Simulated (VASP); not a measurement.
GaCu3, 8 atoms in the cell. Symmetry: P6_3/mmc, No. 194, hexagonal system. The conventional cell has a = 5.154 Å, b = 5.154 Å, c = 4.180 Å, α = 90.00°, β = 90.00°, γ = 120.00°. Ga (site symmetry -6m2) has 12 Cu at 2.57 to 2.58 Å within 3.4 Å. Within 3.4 Å of Cu (site symmetry mm2) lie 8 Cu at 2.56 to 2.60 Å and 4 Ga at 2.57 to 2.58 Å. 

```yaml
Program: VASP 6.6.1
Task: single point
Functional: PBE
Dispersion: D3(BJ)
Potentials_or_basis: VASP PAW PBE potentials, release 64 (Ga_d, Cu)
Cutoff: 520 eV
k_mesh: 12 × 12 × 10
Occupations: gaussian, width 0.1 eV
Spin: no spin polarisation
Dipole_correction: no
Further_INCAR_settings: ALGO = Fast; EDIFF = 1e-06; NBANDS = 56
```

Potentials or basis: VASP PAW PBE potentials, release 64 (Ga_d, Cu).

Command:

```sh
$ cat potpaw_PBE.64/Ga_d/POTCAR potpaw_PBE.64/Cu/POTCAR > POTCAR
$ mpirun -np 1 vasp_std > vasp.out
```

Hardware: 1 thread of Intel(R) Xeon(R) 6975P-C (Granite Rapids), with other jobs on the host.

Task: Estimate the wall time of this run.

Result: It took 7.2 min on 1 thread of Intel(R) Xeon(R) 6975P-C (Granite Rapids), with other jobs on the host, peak memory 0.56 GiB. Counts: scf iterations 18, k points 114.
